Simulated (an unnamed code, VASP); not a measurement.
# Sb in VASP and in the unnamed code

File INCAR:

```
PREC = Accurate ; ENCUT = 600
EDIFF = 1E-6 ; ISMEAR = 0
SIGMA = 0.1 ; LREAL = False
LASPH = True ; NELM = 60
ALGO = Normal ; ISIF = 3
LWAVE = False ; LCHARG = False
IBRION = 2 ; NSW = 100
EDIFFG = -0.002
```

File KPOINTS:

```
Automatic mesh
0
Gamma
  12 12 12
```

The input POSCAR:

```
Sb
1.0
    2.1506000000      1.2416494900      3.7440000000
   -2.1506000000      1.2416494900      3.7440000000
    0.0000000000     -2.4832989800      3.7440000000
Sb
2
Direct
    0.2336400000      0.2336400000      0.2336400000
    0.7663600000      0.7663600000      0.7663600000
```

Input for the unnamed code:

```yaml
crystal:
  lattice:
    - [2.1506, 1.24164949, 3.744]
    - [-2.1506, 1.24164949, 3.744]
    - [0.0, -2.48329898, 3.744]
  atoms:
    - { symbol: Sb, position: [0.23364, 0.23364, 0.23364] }
    - { symbol: Sb, position: [0.76636, 0.76636, 0.76636] }
basis:
  ecutwfc: 420
kpoints:
  mp_grid: { grid: [12, 12, 12] }
hamiltonian:
  xc: lda
  pseudopotentials: { kind: paw, paw: { folder: soft_1 } }
scf:
  occupations: { method: gaussian, width: 0.1 }
output:
  forces: true
  stress: true
  eigenvalues: true
relax:
  adjacent_minimum: "off"
  f_tol: 0.002
  max_steps: 80
  cell: { stress_tol: 0.02 }
```

Alike in both runs: task relaxation of cell and atoms; functional LDA; k mesh 12 × 12 × 12; occupations gaussian, width 0.1 eV; no spin polarisation.

|  | VASP | unnamed code |
| --- | --- | --- |
| version | VASP 6.6.1 | unnamed code |
| potentials or method | VASP PAW LDA potentials, release 64 (Sb), cutoff 600 eV | scalar-relativistic, plane waves, PAW |
| valence electrons in the cell | 10 | 30 |

```csv
,VASP,unnamed code,unnamed code less VASP
"gap on the k mesh at the Fermi level, each at its own relaxed structure (eV)",none,none,-
relaxed volume (Å³/atom),29.23,29.19,-0.045
relaxed cell length with the largest relative difference (Å),4.413,4.416,+0.0032
```

LDA's correlation is that of Perdew and Zunger in VASP and of Perdew and Wang (1992) in the unnamed code. A gap of «none» marks a metal or a gap that the smearing closes. VASP's potentials hold 10 valence electrons a cell and the unnamed code's 30, so a difference there can come from the potentials and not from the codes.

Neither program's run includes spin-orbit coupling.

Cost of the runs:

- unnamed code: 65 s of wall time on 2 threads of an Intel Xeon at 2.3 GHz, started by `dft run input.yaml --threads 2 --pin off --max-ram 6144MiB --backend cpu --events-out ev --progress --plain --runs-dir out`.

Each time is that of a single run on a shared host, so it is rough. The unnamed code's time covers its whole relaxation, of 7 steps. The unnamed code was a development build. These times show the scale of the cost.
